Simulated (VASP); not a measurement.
# ZrTa2N4 (P4/mmm) in VASP: relaxation of cell and atoms with PBE

Aim: the relaxation of cell and atoms of ZrTa2N4 with PBE.

Program: VASP 6.6.1. These are calculated values, not measurements. Logs are shortened: lines on timing, memory, paths and dates and some standing lists are left out, and cuts for length are marked.

## Step 1: The cell of the first run

Symmetry: P4/mmm, No. 123, tetragonal system. The conventional cell has a = 4.440 Å, b = 4.440 Å, c = 4.440 Å, α = 90.00°, β = 90.00°, γ = 90.00°. Within 2.9 Å of Zr (site symmetry 4/mmm) lie 6 N at 2.22 Å. Ta (site symmetry mmm) has 6 N at 2.22 Å within 2.9 Å. Within 2.9 Å of N (site symmetry 4/mmm) lie 2 Zr at 2.22 Å and 4 Ta at 2.22 Å. N (site symmetry 4/mmm) has 4 Ta at 2.22 Å within 2.9 Å. N (site symmetry mmm) has 2 Zr at 2.22 Å and 2 Ta at 2.22 Å within 2.9 Å.

## Step 2: Relaxation of cell and atoms, PBE

The input, INCAR:

```
  PREC = Accurate
  ENCUT = 600
  EDIFF = 1E-7
  ISMEAR = 0
  SIGMA = 0.15
  LREAL = False
  LASPH = True
  NELM = 120
  ALGO = Normal
  ISIF = 3
  LWAVE = False
  LCHARG = False
  GGA = PE
  IBRION = 2
  NSW = 36
  EDIFFG = -0.08
  GGA_COMPAT = False
  NELMIN = 4
```

The input, KPOINTS:

```
Automatic mesh
0
Gamma
  3 3 3
```

The input, POSCAR:

```
ZrTa2N4
1.0
    4.4400000000      0.0000000000      0.0000000000
    0.0000000000      4.4400000000      0.0000000000
    0.0000000000      0.0000000000      4.4400000000
Zr Ta N
1 2 4
Direct
    0.5000000000      0.5000000000      0.0000000000
    0.0000000000      0.5000000000      0.5000000000
    0.5000000000      0.0000000000      0.5000000000
    0.5000000000      0.5000000000      0.5000000000
    0.0000000000      0.0000000000      0.5000000000
    0.0000000000      0.5000000000      0.0000000000
    0.5000000000      0.0000000000      0.0000000000
```

Potentials or basis: VASP PAW PBE potentials, release 64 (Zr_sv, Ta_pv, N).

Command:

```bash
$ cat potpaw_PBE.64/Zr_sv/POTCAR potpaw_PBE.64/Ta_pv/POTCAR potpaw_PBE.64/N/POTCAR > POTCAR
$ mpirun -np 1 vasp_std > vasp.out
```

OUTCAR:

```text
PREC = Accurate
   ENCUT = 600
   EDIFF = 1E-7
   ISMEAR = 0
   LREAL = False
   LASPH = True
   NELM = 120
   ISIF = 3
   GGA = PE
   IBRION = 2
   NSW = 36
   EDIFFG = -0.08
   NELMIN = 4

 ion  position               nearest neighbor table
   1  0.500  0.500  0.000-   4 2.22   6 2.22   7 2.22   4 2.22   7 2.22   6 2.22   3 3.14   3 3.14
                             3 3.14   2 3.14   3 3.14   2 3.14   2 3.14   2 3.14
   2  0.000  0.500  0.500-   4 2.22   5 2.22   6 2.22   6 2.22   5 2.22   4 2.22   3 3.14   3 3.14
                             1 3.14   1 3.14   3 3.14   1 3.14   1 3.14   3 3.14
   3  0.500  0.000  0.500-   4 2.22   5 2.22   7 2.22   7 2.22   4 2.22   5 2.22   2 3.14   1 3.14
                             2 3.14   1 3.14   1 3.14   2 3.14   1 3.14   2 3.14
   4  0.500  0.500  0.500-   1 2.22   2 2.22   3 2.22   1 2.22   3 2.22   2 2.22
   5  0.000  0.000  0.500-   2 2.22   3 2.22   2 2.22   3 2.22
   6  0.000  0.500  0.000-   1 2.22   2 2.22   2 2.22   1 2.22
   7  0.500  0.000  0.000-   1 2.22   3 2.22   3 2.22   1 2.22

  LATTYP: Found a simple cubic cell.
 ALAT       =     4.4400000000

  Lattice vectors:

 A1 = (   4.4400000000,   0.0000000000,   0.0000000000)
 A2 = (   0.0000000000,   4.4400000000,   0.0000000000)
 A3 = (   0.0000000000,   0.0000000000,   4.4400000000)

Analysis of symmetry for initial positions (statically):
=====================================================================
 Subroutine PRICEL returns:
 Original cell was already a primitive cell.

 Routine SETGRP: Setting up the symmetry group for a
 simple cubic supercell.

 Subroutine GETGRP returns: Found 16 space group operations
 (whereof 16 operations were pure point group operations)
 out of a pool of 48 trial point group operations.

The static configuration has the point symmetry D_4h.

Analysis of symmetry for dynamics (positions and initial velocities):
=====================================================================
 Subroutine PRICEL returns:
 Original cell was already a primitive cell.

 Routine SETGRP: Setting up the symmetry group for a
 simple cubic supercell.

 Subroutine GETGRP returns: Found 16 space group operations
 (whereof 16 operations were pure point group operations)
 out of a pool of 48 trial point group operations.

The dynamic configuration has the point symmetry D_4h.

 Subroutine INISYM returns: Found 16 space group operations
 (whereof 16 operations are pure point group operations),
 and found     1 'primitive' translations

----------------------------------------------------------------------------------------

                                     Primitive cell

  volume of cell :      87.5284

  direct lattice vectors                    reciprocal lattice vectors
     4.440000000  0.000000000  0.000000000     0.225225225  0.000000000  0.000000000
     0.000000000  4.440000000  0.000000000     0.000000000  0.225225225  0.000000000
     0.000000000  0.000000000  4.440000000     0.000000000  0.000000000  0.225225225

  length of vectors
     4.440000000  4.440000000  4.440000000     0.225225225  0.225225225  0.225225225

  position of ions in fractional coordinates (direct lattice)
     0.500000000  0.500000000  0.000000000
     0.000000000  0.500000000  0.500000000
     0.500000000  0.000000000  0.500000000
     0.500000000  0.500000000  0.500000000
     0.000000000  0.000000000  0.500000000
     0.000000000  0.500000000  0.000000000
     0.500000000  0.000000000  0.000000000

  ion indices of the primitive-cell ions
   primitive index   ion index
                 1           1
                 2           2
                 3           3
                 4           4
                 5           5
                 6           6
                 7           7

----------------------------------------------------------------------------------------

 KPOINTS: Automatic mesh

Automatic generation of k-mesh.
 Grid dimensions read from file:
 generate k-points for:    3    3    3

 Generating k-lattice:

  Cartesian coordinates                     Fractional coordinates (reciprocal lattice)
     0.075075075  0.000000000  0.000000000     0.333333333  0.000000000  0.000000000
     0.000000000  0.075075075  0.000000000     0.000000000  0.333333333  0.000000000
     0.000000000  0.000000000  0.075075075     0.000000000  0.000000000  0.333333333

  Length of vectors
     0.075075075  0.075075075  0.075075075

  Shift w.r.t. Gamma in fractional coordinates (k-lattice)
     0.000000000  0.000000000  0.000000000

 Subroutine IBZKPT returns following result:
 ===========================================

 Found      6 irreducible k-points:

 Following reciprocal coordinates:
            Coordinates               Weight
  0.000000  0.000000  0.000000      1.000000
  0.333333  0.000000  0.000000      4.000000
  0.000000  0.000000  0.333333      2.000000
  0.333333  0.333333  0.000000      4.000000
  0.000000  0.333333  0.333333      8.000000
  0.333333  0.333333  0.333333      8.000000
   k-points           NKPTS =      6   k-points in BZ     NKDIM =      6   number of bands    NBANDS=     32
   number of dos      NEDOS =    301   number of ions     NIONS =      7
   total plane-waves  NPLWV =  46656
   dimension x,y,z NGX =    36 NGY =   36 NGZ =   36
   dimension x,y,z NGXF=    72 NGYF=   72 NGZF=   72
   ions per type =               1   2   4
   NGX,Y,Z   is equivalent  to a cutoff of  13.48, 13.48, 13.48 a.u.
   NGXF,Y,Z  is equivalent  to a cutoff of  26.96, 26.96, 26.96 a.u.
 SYSTEM =  unknown system
   PREC   = accura    normal or accurate (medium, high low for compatibility)
   ISTART =      0    job   : 0-new  1-cont  2-samecut
   ICHARG =      2    charge: 1-file 2-atom 10-const
   ISPIN  =      1    spin polarized calculation?
   LNONCOLLINEAR =      F non collinear calculations
   LSORBIT =      F    spin-orbit coupling
   LASPH  =      T    aspherical Exc in radial PAW
   ENCUT  =  600.0 eV  44.10 Ry    6.64 a.u.   8.87  8.87  8.87*2*pi/ulx,y,z
   NELM   =    120;   NELMIN=  4; NELMDL= -5     # of ELM steps
   EDIFF  = 0.1E-06   stopping-criterion for ELM
   LREAL  =      F    real-space projection
   EDIFFG = -.8E-01   stopping-criterion for IOM
   NSW    =     36    number of steps for IOM
   IBRION =      2    ionic relax: 0-MD 1-quasi-New 2-CG
   NFREE  =      1    steps in history (QN), initial steepest desc. (CG)
   ISIF   =      3    stress and relaxation
   ISYM   =      2    0-nonsym 1-usesym 2-fastsym
   POTIM  = 0.5000    time-step for ionic-motion
   TEBEG  =    0.0;   TEEND  =   0.0 temperature during run
   PSTRESS=    0.0 pullay stress
   NELECT =      54.0000    total number of electrons
   NUPDOWN=      -1.0000    fix difference up-down
   EMIN   =  10.00;   EMAX   =-10.00  energy-range for DOS
   EFERMI =   0.00;   METHOD = LEGACY
   ISMEAR =     0;   SIGMA  =   0.15  broadening in eV -4-tet -1-fermi 0-gaus
   EFERMI_NEDOS =   21; number of points for ismear=-14 and -15
   IALGO  =     38    algorithm
   IMIX   =      4    mixing-type and parameters
     AMIX     =   0.40;   BMIX     =  1.00
     AMIX_MAG =   1.60;   BMIX_MAG =  1.00
  volume/ion in A,a.u.               =      12.50        84.38
  Fermi-wavevector in a.u.,A,eV,Ry     =   1.393659  2.633633 26.426388  1.942285
  Thomas-Fermi vector in A             =   2.517283
   LORBIT       =      0    0 simple, 1 ext, 2 COOP (PROOUT), +10 PAW based schemes
   GGA     = PE    functional components
   LHFCALC =     F    Hartree Fock is set to
   AEXX    =    0.0000 exact exchange contribution
   IVDW    =     0    specifies the selected vdW correction
   LEPSILON=     F    determine dielectric tensor
   LRPA    =     F    only Hartree local field effects (RPA)
 conjugate gradient relaxation of ions
 non-spin polarized calculation
 Gauss-broadening in eV      SIGMA  =   0.15
  energy-cutoff  :      600.00
  volume of cell :       87.53
 maximum number of plane-waves:      2945
 NGX is ok and might be reduce to    36

--------------------------------------- Ionic step        1  -------------------------------------------

 number of electron      54.0000006 magnetization

 Free energy of the ion-electron system (eV)
  ---------------------------------------------------
  ext. energy  EPLUGINS =         0.00000000
  ---------------------------------------------------
  free energy    TOTEN  =       -72.18003843 eV

  energy without entropy =      -72.14482659  energy(sigma->0) =      -72.16243251

------------------------ aborting loop because EDIFF is reached ----------------------------------------

  FORCE on cell =-STRESS in cart. coord.  units (eV):
  Direction    XX          YY          ZZ          XY          YZ          ZX
  --------------------------------------------------------------------------------------
  -------------------------------------------------------------------------------------
  Total       -5.4883645     -5.4883645    -10.6677327      0.0000000      0.0000000      0.0000000
  in kB     -100.4626470   -100.4626470   -195.2692229      0.0000000      0.0000000      0.0000000
  external PRESSURE =    -132.0648390 kB  Pullay stress =       0.0000000 kB

 VOLUME and BASIS-vectors are now :
 -----------------------------------------------------------------------------
  energy-cutoff  :      600.00
  volume of cell :       87.53
      direct lattice vectors                 reciprocal lattice vectors
     4.440000000  0.000000000  0.000000000     0.225225225  0.000000000  0.000000000
     0.000000000  4.440000000  0.000000000     0.000000000  0.225225225  0.000000000
     0.000000000  0.000000000  4.440000000     0.000000000  0.000000000  0.225225225
[... 206 lines left out ...]
 POSITION                                       TOTAL-FORCE (eV/Angst)
 -----------------------------------------------------------------------------------
      2.20050      2.20050      0.00000         0.000000     -0.000000      0.000000
     -0.00000      2.20050      2.14519        -0.000000      0.000000      0.000000
      2.20050      4.40100      2.14519         0.000000     -0.000000      0.000000
      2.20050      2.20050      2.14519         0.000000     -0.000000      0.000000
      4.40100      4.40100      2.14519        -0.000000      0.000000      0.000000
      4.40100      2.20050      0.00000         0.000000     -0.000000      0.000000
      2.20050      4.40100      0.00000        -0.000000      0.000000      0.000000
 -----------------------------------------------------------------------------------
    total drift:                                0.000000     -0.000000      0.000000

  FREE ENERGIE OF THE ION-ELECTRON SYSTEM (eV)
  ---------------------------------------------------
  free  energy   TOTEN  =       -72.4082185791 eV

  energy  without entropy=      -72.3746362546  energy(sigma->0) =      -72.39142742

--------------------------------------- Ionic step        7  -------------------------------------------

 number of electron      53.9999996 magnetization

 Free energy of the ion-electron system (eV)
  ---------------------------------------------------
  ext. energy  EPLUGINS =         0.00000000
  ---------------------------------------------------
  free energy    TOTEN  =       -72.41081725 eV

  energy without entropy =      -72.37812873  energy(sigma->0) =      -72.39447299

 E-fermi :   7.4453     XC(G=0): -12.1631

 val. band max:        7.3767842630   @ k =   0.3333   0.0000   0.0000
 cond. band min:       7.5983307054   @ k =   0.3333   0.3333   0.0000
 fundamental gap:      0.2215464423
 Fermi energy:         7.4453428792

 k-point     1 :       0.0000    0.0000    0.0000
  band No.  band energies     occupation
      1     -41.5590      2.00000
      2     -28.4665      2.00000
      3     -28.4665      2.00000
      4     -28.1716      2.00000
      5     -28.0837      2.00000
      6     -28.0149      2.00000
[... 221 lines left out ...]
 POSITION                                       TOTAL-FORCE (eV/Angst)
 -----------------------------------------------------------------------------------
      2.19568      2.19568      4.30306         0.000000     -0.000000      0.000000
     -0.00000      2.19568      2.15153        -0.000000      0.000000      0.000000
      2.19568      0.00000      2.15153         0.000000     -0.000000      0.000000
      2.19568      2.19568      2.15153        -0.000000      0.000000      0.000000
     -0.00000      0.00000      2.15153         0.000000     -0.000000      0.000000
     -0.00000      2.19568      4.30306         0.000000     -0.000000      0.000000
      2.19568      0.00000      4.30306         0.000000     -0.000000      0.000000
 -----------------------------------------------------------------------------------
    total drift:                                0.000000     -0.000000      0.000000

  FREE ENERGIE OF THE ION-ELECTRON SYSTEM (eV)
  ---------------------------------------------------
  free  energy   TOTEN  =       -72.4108172487 eV

  energy  without entropy=      -72.3781287344  energy(sigma->0) =      -72.39447299

 reached required accuracy - stopping structural energy minimisation
```

Wall time 1.9 min (1 thread of Intel Xeon (Emerald Rapids), shared host); peak memory 0.23 GiB.

Results:

| Quantity | Value |
| --- | --- |
| Free energy | -72.4108 eV |
| Relaxed volume | 11.85 Å³/atom |
| Relaxed cell | a = 4.391 Å, b = 4.391 Å, c = 4.303 Å, α = 90.00°, β = 90.00°, γ = 90.00° |
| Space group after relaxing (to 0.1 Å) | P4/mmm (No. 123) |
| Energy gained by relaxing | 33.0 meV/atom |
| Ionic steps | 7 |
| Pressure after relaxing | 0.4 GPa |
| Band gap on the k mesh | zero (bands 27 and 28 overlap by 1.69 eV) |

The path:
| step | energy change (eV) | largest force (eV/Å) | pressure (GPa) | volume (Å³) |
| --- | --- | --- | --- | --- |
| 1 | 0.0000 | 0.0000 | -13.21 | 87.53 |
| 2 | 0.6478 | 0.0000 | 36.41 | 75.07 |
| 3 | -0.2258 | 0.0000 | 0.01 | 83.05 |
| 4 | -0.2261 | 0.0000 | 0.50 | 82.91 |
| 5 | -0.2261 | 0.0000 | 0.81 | 82.82 |
| 6 | -0.2282 | 0.0000 | 0.11 | 83.10 |
| 7 | -0.2308 | 0.0000 | 0.38 | 82.98 |

Final structure:
```yaml
crystal:
  lattice:
    - [4.39136, 0.00000, 0.00000]
    - [0.00000, 4.39136, 0.00000]
    - [0.00000, 0.00000, 4.30306]
  atoms:
    - { symbol: Zr, position: [0.50000, 0.50000, 0.00000] }
    - { symbol: Ta, position: [0.00000, 0.50000, 0.50000] }
    - { symbol: Ta, position: [0.50000, 0.00000, 0.50000] }
    - { symbol: N, position: [0.50000, 0.50000, 0.50000] }
    - { symbol: N, position: [0.00000, 0.00000, 0.50000] }
    - { symbol: N, position: [0.00000, 0.50000, 0.00000] }
    - { symbol: N, position: [0.50000, 0.00000, 0.00000] }
```

Caveat: the k points lie up to 0.49 Å⁻¹ apart in the final cell, too coarse for converged energies and pressures of a metal; spin-orbit coupling is left out, which moves the levels of the heavy elements.

The gap in the log of VASP goes by the Fermi energy; the results here count the filled bands.